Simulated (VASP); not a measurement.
# Fe3Ge: single point with PBEsol

Crystal: Fe3Ge.

```
Ge Fe
1.0
     0.00000    2.87559    2.87559
     2.87559    0.00000    2.87559
     2.87559    2.87559    0.00000
Ge Fe
1 3
Cartesian
  0.0309 0.0077 0.0279
  4.3077 4.3073 4.3302
  1.4667 1.4254 1.4467
  2.8857 2.8567 2.9010
```

This cell differs from its parent crystal: atoms moved at random.

```
Program                : VASP 6.6.1
Task                   : single point
Functional             : PBEsol
Potentials or basis    : VASP PAW PBE potentials, release 64 (Ge_d, Fe)
Cutoff                 : 520 eV
k mesh                 : 8 × 8 × 8
Occupations            : fermi-dirac, width 0.05 eV
Spin                   : collinear spin, ferromagnetic start
Starting moments       : [0.0, 3.0, 3.0, 3.0] μB
Dipole correction      : no
Further INCAR settings : ALGO = Normal; EDIFF = 1e-07; NBANDS = 31
```

```
Pressure                                              : -10.6 GPa
Largest force                                         : 0.252 eV/Å
Net moment                                            : 5.68 μB per cell
Site moments                                          : Ge -0.07; Fe +1.60, +2.54 (each value once) μB
Valence electrons inside the program's atomic spheres : Ge 12.48; Fe 7.34, 7.19 (each value once)
```

Forces on the atoms (eV/Å):
```
Ge  -0.171 -0.150 -0.109
Fe   0.218  0.006  0.045
Fe  -0.077  0.070  0.125
Fe   0.030  0.075 -0.061
```

Stress tensor (GPa, compression positive):
```
-10.62   0.02   0.01
  0.02 -10.61   0.06
  0.01   0.06 -10.63
```

Levels at points of the mesh, in eV from the Fermi level:
Spin up:
```tsv
k point	band 18	band 19	band 20	band 21	band 22	band 23	band 24	band 25	band 26	band 27
(0.00, 0.00, 0.00)	-0.81	-0.80	-0.56	-0.56	2.08	3.81	3.82	3.83	5.61	5.63
(0.50, 0.00, 0.00)	-1.41	-1.41	-0.92	-0.87	-0.56	3.09	3.21	3.28	4.51	4.59
(0.00, 0.50, 0.00)	-1.40	-1.40	-0.98	-0.90	-0.63	3.10	3.19	3.24	4.54	4.65
(0.00, 0.00, 0.50)	-1.40	-1.40	-0.98	-0.90	-0.63	3.12	3.18	3.24	4.54	4.65
(0.50, 0.50, 0.50)	-1.41	-1.41	-0.95	-0.87	-0.59	3.11	3.19	3.26	4.51	4.62
(0.50, 0.50, 0.00)	-1.51	-1.16	-0.97	-0.62	-0.57	-0.54	-0.12	3.19	4.68	11.53
(0.00, 0.50, 0.50)	-1.49	-1.16	-0.98	-0.60	-0.57	-0.57	-0.12	3.19	4.68	11.51
(0.50, 0.00, 0.50)	-1.51	-1.16	-0.97	-0.62	-0.57	-0.54	-0.12	3.19	4.68	11.53
```
Spin down:
| k point | band 13 | band 14 | band 15 | band 16 | band 17 | band 18 | band 19 | band 20 |
| --- | --- | --- | --- | --- | --- | --- | --- | --- |
| (0.00, 0.00, 0.00) | -1.47 | -1.46 | 0.64 | 0.67 | 0.71 | 1.34 | 1.34 | 1.36 |
| (0.50, 0.00, 0.00) | -1.33 | -1.31 | -0.52 | -0.35 | -0.30 | 1.00 | 1.04 | 1.22 |
| (0.00, 0.50, 0.00) | -1.33 | -1.29 | -0.58 | -0.39 | -0.32 | 0.92 | 0.99 | 1.19 |
| (0.00, 0.00, 0.50) | -1.33 | -1.29 | -0.58 | -0.39 | -0.32 | 0.92 | 0.99 | 1.18 |
| (0.50, 0.50, 0.50) | -1.33 | -1.30 | -0.54 | -0.38 | -0.29 | 0.96 | 1.03 | 1.22 |
| (0.50, 0.50, 0.00) | -1.53 | -1.30 | -0.37 | -0.37 | 0.07 | 0.52 | 0.88 | 1.01 |
| (0.00, 0.50, 0.50) | -1.53 | -1.30 | -0.38 | -0.36 | 0.07 | 0.52 | 0.87 | 1.02 |
| (0.50, 0.00, 0.50) | -1.53 | -1.30 | -0.38 | -0.37 | 0.07 | 0.52 | 0.88 | 1.01 |

It took 4.8 min on 2 MPI ranks on AMD EPYC 9R45 96-Core Processor (Zen 5), with other jobs on the host, peak memory 0.59 GiB a rank.

Caveat: the cell differs from its parent crystal (atoms moved at random); the cell stands under tension; the PAW data sets were made with another functional, which shifts forces and pressure a little.
